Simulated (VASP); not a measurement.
HfSi3O8: single point with r2SCAN

The system is HfSi3O8.

```
Si O Hf
1.0
     3.44432    0.00000    0.00000
     0.00000    5.81501    0.00000
     0.00000    0.00000    5.82229
Si O Hf
3 8 1
Direct
  0.50000 0.24780 0.55688
  0.00000 0.00000 0.92737
  0.50000 0.75220 0.55688
  0.50000 0.00000 0.41663
  0.00000 0.20908 0.11386
  0.00000 0.23734 0.65586
  0.50000 0.00000 0.83820
  0.50000 0.50000 0.39593
  0.00000 0.79092 0.11386
  0.00000 0.76266 0.65586
  0.50000 0.50000 0.79910
  0.00000 0.50000 0.96957
```

| Property | Result |
| --- | --- |
| Program | VASP 6.6.1 |
| Task | single point |
| Functional | r2SCAN |
| Potentials or basis | VASP PAW PBE potentials, release 64 (Si, O, Hf_pv) |
| Cutoff | 520 eV |
| k mesh | 6 × 4 × 4 |
| Occupations | fermi-dirac, width 0.02 eV |
| Spin | no spin polarisation |
| Dipole correction | no |
| Further INCAR settings | ALGO = Normal; EDIFF = 1e-07; NBANDS = 47 |

- Pressure: -0.5 GPa
- Largest force: 0.222 eV/Å
- Band gap on the k mesh: 4.64 eV (least direct gap 4.92 eV)

Forces on the atoms (eV/Å):
```
Si   0.000  0.035 -0.021
Si   0.000  0.000 -0.052
Si   0.000 -0.035 -0.021
O    0.000  0.000 -0.025
O    0.000  0.220 -0.030
O    0.000  0.035  0.078
O    0.000  0.000 -0.024
O    0.000  0.000 -0.026
O    0.000 -0.220 -0.030
O    0.000 -0.035  0.078
O    0.000  0.000  0.148
Hf   0.000  0.000 -0.076
```

Stress tensor (GPa, compression positive):
```
-0.49  0.00  0.00
 0.00 -0.16  0.00
 0.00  0.00 -0.76
```

Levels at points of the mesh, in eV from the valence-band top:
```
           k point  band 32  band 33  band 34  band 35  band 36  band 37  band 38  band 39
(0.00, 0.00, 0.00)    -0.66    -0.52    -0.31    -0.28     4.64     5.41     6.49     6.84
(0.50, 0.00, 0.00)    -0.96    -0.79    -0.47    -0.31     5.46     6.44     6.85     7.38
(0.00, 0.50, 0.00)    -1.06    -0.78    -0.70    -0.11     5.94     6.68     6.82     6.93
(0.50, 0.50, 0.00)    -1.04    -0.93    -0.78    -0.28     5.65     6.44     6.69     8.30
(0.00, 0.00, 0.50)    -1.03    -0.66    -0.43    -0.36     5.14     6.27     6.86     6.93
(0.50, 0.00, 0.50)    -1.10    -0.35    -0.15    -0.01     5.87     6.35     6.81     7.39
(0.00, 0.50, 0.50)    -1.29    -0.67    -0.66    -0.65     5.90     6.66     7.02     7.18
(0.50, 0.50, 0.50)    -0.89    -0.56    -0.24    -0.12     5.98     6.55     6.58     8.62
```

It took 8.7 min on 1 thread of AMD EPYC 9R45 96-Core Processor (Zen 5), with other jobs on the host, peak memory 0.33 GiB.

Caveat: the PAW data sets were made with another functional, which shifts forces and pressure a little; spin-orbit coupling is left out, which moves the levels of the heavy elements. A k mesh can miss the band edges.
